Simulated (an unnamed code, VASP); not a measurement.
**One calculation of Zn4O, two programs**

```
CELL_PARAMETERS angstrom
3.03970 0.00000 0.00000
-1.51985 2.63246 0.00000
0.00000 0.00000 9.03705
ATOMIC_POSITIONS crystal
Zn 0.66667 0.33333 0.01879
Zn 0.00000 0.00000 0.69996
Zn 0.33333 0.66667 0.46340
Zn 0.00000 0.00000 0.23631
O 0.66667 0.33333 0.80607
```

Alike in both runs: task single point; functional r2SCAN; k mesh 12 × 12 × 4; occupations gaussian, width 0.1 eV; no spin polarisation.

|  | VASP | unnamed code |
| --- | --- | --- |
| version | VASP 6.6.1 | unnamed code |
| potentials or method | VASP PAW PBE potentials, release 64 (Zn, O) | scalar-relativistic, plane waves, PAW |
| plane-wave cutoff (eV) | 520 | 500 |
| valence electrons in the cell | 54 | 54 |

|  | VASP | unnamed code | unnamed code less VASP |
| --- | --- | --- | --- |
| gap on the k mesh at the Fermi level (eV) | none | none | - |
| pressure (GPa) | -3.8 | -4.4 | -0.62 |
| traceless stress, the component that is largest in VASP (GPa) | -0.35 | -0.38 | -0.034 |
| rms of the force components (eV/Å) | 0.053 | 0.076 | +0.0230 |

VASP's potentials were made for PBE, not for r2SCAN. Atom by atom the forces differ by 0.024 eV/Å (rms over components). A gap of «none» marks a metal or a gap that the smearing closes.

Time and hardware:

- unnamed code: 85 s of wall time on 1 thread of an Intel Xeon 6975P-C (Granite Rapids), started by `dft run input.yaml --threads 1 --pin off --max-ram 2560MiB --backend cpu --events-out ev --progress --plain --runs-dir out`.

Each time is that of a single run on a shared host, so it is rough. A time includes anything else that the run computed. The unnamed code was a development build.
